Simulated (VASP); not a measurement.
The system is TePtS, a slab with vacuum.

```xyz
3
Lattice="3.8619 0.0000 0.0000 -1.9310 3.3445 0.0000 0.0000 0.0000 30.5757" Properties=species:S:1:pos:R:3 pbc="T T T"
Pt    0.0000    2.2297    8.9921
S     1.9310    1.1148   10.3248
Te    1.9310    1.1148    7.6832
```

Base run:

| Item | Value |
| --- | --- |
| Program | VASP 6.6.1 |
| Functional | PBE |
| Potentials or basis | VASP PAW PBE potentials, release 64 (Pt, S, Te) |
| Cutoff | 520 eV |
| k mesh | 6 × 6 × 1 |
| Occupations | gaussian, width 0.01 eV |
| Spin | no spin polarisation |

Its results: band gap on the k mesh 0.28 eV, indirect (least direct gap 0.53 eV); largest force 0.322 eV/Å.

Question: After a change of settings the same cell gave: band gap on the k mesh 0.84 eV, indirect (least direct gap 1.20 eV); largest force 0.484 eV/Å. Which change was it?
A. k mesh from 6 × 6 × 1 to 12 × 12 × 1; further incar settings from ALGO = Normal; EDIFF = 1e-07; NBANDS = 18 to ALGO = Normal; EDIFF = 1e-06; NBANDS = 18
B. functional from PBE to HSE06
C. functional from PBE to r2SCAN; further incar settings from ALGO = Normal; EDIFF = 1e-07; NBANDS = 18 to ALGO = Normal; EDIFF = 1e-06; NBANDS = 18
D. further incar settings from ALGO = Normal; EDIFF = 1e-07; NBANDS = 18 to ALGO = Normal; EDIFF = 1e-06; NBANDS = 18

Answer: B.

HSE06 gives the wider gap, since exact exchange removes part of the self-interaction.

Caveats: spin-orbit coupling is left out, which moves the levels of the heavy elements; the PAW data sets were made with another functional, which shifts forces and pressure a little (some runs).

Wall times with 3 atoms in the input: PBE single point (3 runs), 60 s to 4.6 min each on one MPI rank of AMD EPYC 9R45 (Zen 5); HSE06 single point, 3.8 min on one NVIDIA H100 GPU, with one MPI rank of AMD EPYC 7R13 (Zen 3); r2SCAN single point, 6.3 min on one MPI rank of AMD EPYC 9R45 (Zen 5). Launch command: `mpirun -np 1 vasp_std > vasp.out`. The times give a sense of scale, and aren't a controlled comparison. The hosts and some GPUs were shared with other jobs.
